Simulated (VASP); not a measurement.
Here is a VASP 6.6.1 calculation.

Contents of INCAR:

```
ALGO = Normal ; DIPOL = 0.5 0.5 0.392
EDIFF = 1E-6 ; ENCUT = 400
GGA = PE ; GGA_COMPAT = False
IDIPOL = 3 ; ISIF = 2
ISMEAR = 0 ; IVDW = 12
LASPH = True ; LCHARG = False
LDIPOL = True ; LREAL = False
LWAVE = False ; NBANDS = 26
NELM = 120 ; NELMDL = -8
PREC = Accurate ; SIGMA = 0.05
```

Contents of KPOINTS:

```
k-points
0
Gamma
  6 6 1
```

Contents of POSCAR:

```
GaSb
1.0
    4.3491655207      0.0000000000      0.0000000000
   -2.1745827604      3.7664878262      0.0000000000
    0.0000000000      0.0000000000     18.9102906451
Ga Sb
2 2
Direct
    0.3333333333      0.6666666667      0.2752546442
    1.1111111111      0.5555555556      0.5452211623
    0.6666666667      0.3333333333      0.2379656709
    0.7777777778      0.8888888889      0.5079321890
```

Potentials or basis: VASP PAW PBE potentials, release 64 (Ga_d, Sb).

Command:

```console
$ cat potpaw_PBE.64/Ga_d/POTCAR potpaw_PBE.64/Sb/POTCAR > POTCAR
$ mpirun -np 1 vasp_std > vasp.out
```

(1) Estimate the dispersion energy per atom.

(2) Predict the band gap on the k mesh.

(3) What does it give for the largest force?

## Answers

(1) -0.175 eV.

(2) 0.40 eV.

(3) 0.124 eV/Å.

Caveat: the cell differs from its parent crystal (layers slid over each other); semilocal functionals underestimate gaps, and a narrow one can read as zero; spin-orbit coupling is left out, which moves the levels of the heavy elements.

The PBE+D3(BJ) single point behind this (4 atoms in its input) needed 1.8 min of wall time on one MPI rank of Intel Xeon 8481C. The host was shared with other jobs, which can slow a run.
